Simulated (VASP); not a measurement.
Runs of VASP 6.6.1 on HfMo. The structure is orthorhombic, space group Cmmm (No. 65). The conventional cell has a = 3.342 Å, b = 4.945 Å, c = 4.447 Å, α = 90.00°, β = 90.00°, γ = 90.00°. Within 3.7 Å of Hf (site symmetry mmm) lie 8 Mo at 2.78 to 3.33 Å and 6 Hf at 2.98 to 3.34 Å. Mo (site symmetry mmm) has 8 Hf at 2.78 to 3.33 Å and 6 Mo at 2.98 to 3.34 Å within 3.7 Å. 

```csv
fixed moment (μB),k mesh for the DOS,occupations for the DOS,pressure (GPa),moment (μB)
1.2,-,-,1.8,1.20
0.8,-,-,0.9,0.80
1.8,-,-,(a),1.80
-,15 × 15 × 11,tetrahedron,-,0.00
```

Alike in all rows: task single point; level PBE; potentials or basis VASP PAW PBE potentials, release 64 (Hf_pv, Mo_sv); spin collinear; cell as given; k mesh 10 × 10 × 7; cutoff (eV) 520; smearing fermi-dirac 0.05 eV.

**Question.** Fill in the values left out.

**Answer.** (a) 3.9.

Caveats: the total moment is fixed, so each spin has its own Fermi level and the state may be an excited one (at least some runs); the stress differs along the axes, from -1 to 5 GPa (at least some runs); the stress differs along the axes, from -0 to 8 GPa (at least some runs).

Time and hardware: 4 timed runs behind this (inputs of 2 atoms) needed 71 s to 3.3 min of wall time each, on one MPI rank of Intel Xeon 6975P-C (Granite Rapids). Launch command: `mpirun -np 1 vasp_std > vasp.out`. The hosts were shared with other jobs, which can slow a run.
